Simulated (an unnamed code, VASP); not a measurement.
Ge2Pt3 in VASP and in the unnamed code

File INCAR:

```
SYSTEM = Ge2Pt3
PREC     = Accurate       ! precision mode
ENCUT    = 600            ! plane-wave cutoff, eV
EDIFF    = 1E-7           ! SCF threshold, eV
ISMEAR   = 0              ! smearing method
SIGMA    = 0.1            ! smearing width, eV
LREAL    = .False.        ! projectors in reciprocal space
LASPH    = .True.         ! aspherical terms in the spheres
NELM     = 100            ! most SCF steps
ALGO     = Normal         ! electronic algorithm
ISIF     = 3              ! what is computed and relaxed
LWAVE    = .False.        ! write WAVECAR
LCHARG   = .False.        ! write CHGCAR
GGA      = PE             ! functional
IBRION   = 2              ! ionic algorithm
NSW      = 90             ! ionic steps
EDIFFG   = -0.04          ! ionic threshold
```

The input KPOINTS:

```
Automatic mesh
0
Gamma
  4 4 4
  0 0 0
```

The input POSCAR:

```
Ge2Pt3
1.0
    3.7716250500      0.0000000000      0.0000000000
    0.0000000000      3.7716250500      0.0000000000
    0.0000000000      0.0000000000      5.5551467200
Ge Pt
2 3
Direct
    0.0000000000      0.0000000000      0.7211286400
    0.5000000000      0.5000000000      0.2898103300
    0.5000000000      0.0000000000      0.9934612500
    0.0000000000      0.5000000000      0.9934612500
    0.0000000000      0.0000000000      0.2721384500
```

Input for the unnamed code:

```yaml
crystal:
  lattice:
    - [3.77162505, 0.0, 0.0]
    - [0.0, 3.77162505, 0.0]
    - [0.0, 0.0, 5.55514672]
  atoms:
    - { symbol: Ge, position: [0.0, 0.0, 0.72112864] }
    - { symbol: Ge, position: [0.5, 0.5, 0.28981033] }
    - { symbol: Pt, position: [0.5, 0.0, 0.99346125] }
    - { symbol: Pt, position: [0.0, 0.5, 0.99346125] }
    - { symbol: Pt, position: [0.0, 0.0, 0.27213845] }
basis:
  ecutwfc: 420
kpoints:
  mp_grid: { grid: [4, 4, 4] }
hamiltonian:
  xc: pbe
scf:
  occupations: { method: gaussian, width: 0.1 }
  lower_state_search: "off"
output:
  forces: true
  stress: true
  eigenvalues: true
relax:
  adjacent_minimum: "off"
  f_tol: 0.04
  max_steps: 70
  cell: { stress_tol: 0.4 }
```

Change from the starting cell: species swapped into the Cu3Te2 type (P4mm, No. 99).

Alike in both runs: task relaxation of cell and atoms; functional PBE; k mesh 4 × 4 × 4; occupations gaussian, width 0.1 eV; no spin polarisation.

|  | VASP | unnamed code |
| --- | --- | --- |
| version | VASP 6.6.1 | unnamed code |
| potentials or method | VASP PAW PBE potentials, release 64 (Ge_d, Pt), cutoff 600 eV | scalar-relativistic, plane waves, PAW |
| valence electrons in the cell | 58 | 82 |

VASP gave:

- gap on the k mesh at the Fermi level, each at its own relaxed structure (eV): none
- relaxed volume (Å³/atom): 18.63
- relaxed length of the cell vector where the two differ most (Å): 3.844

Task: Which values does the unnamed code return?

Result: gap on the k mesh at the Fermi level, each at its own relaxed structure (eV): none; relaxed volume (Å³/atom): 18.64; relaxed length of the cell vector where the two differ most (Å): 3.846.

A gap of «none» marks a metal or a gap that the smearing closes. VASP's potentials hold 58 valence electrons a cell and the unnamed code's 82, so a difference there can come from the potentials and not from the codes.

The k mesh is coarse, so the values compare programs but aren't converged. Spin-orbit coupling is off throughout. Noted on VASP's run: the volume moved by over 15 %.

Cost of the runs:

|  | VASP | unnamed code |
| --- | --- | --- |
| wall time | not given | 106 s |
| run on | 1 core | 1 thread |
| processor | Intel Xeon Platinum 8488C (Sapphire Rapids) | Intel Xeon at 2.5 GHz (Skylake/Cascade Lake) |
| launch command | `mpirun -np 1 vasp_std > vasp.out` | `dft run input.yaml --threads 1 --pin off --max-ram 2560MiB --backend cpu --events-out ev --progress --plain --runs-dir out` |

Each run was timed once on a shared host, so it is rough. The unnamed code's time covers its whole relaxation, of 9 steps. The unnamed code was a development build. These times show the scale of the cost.
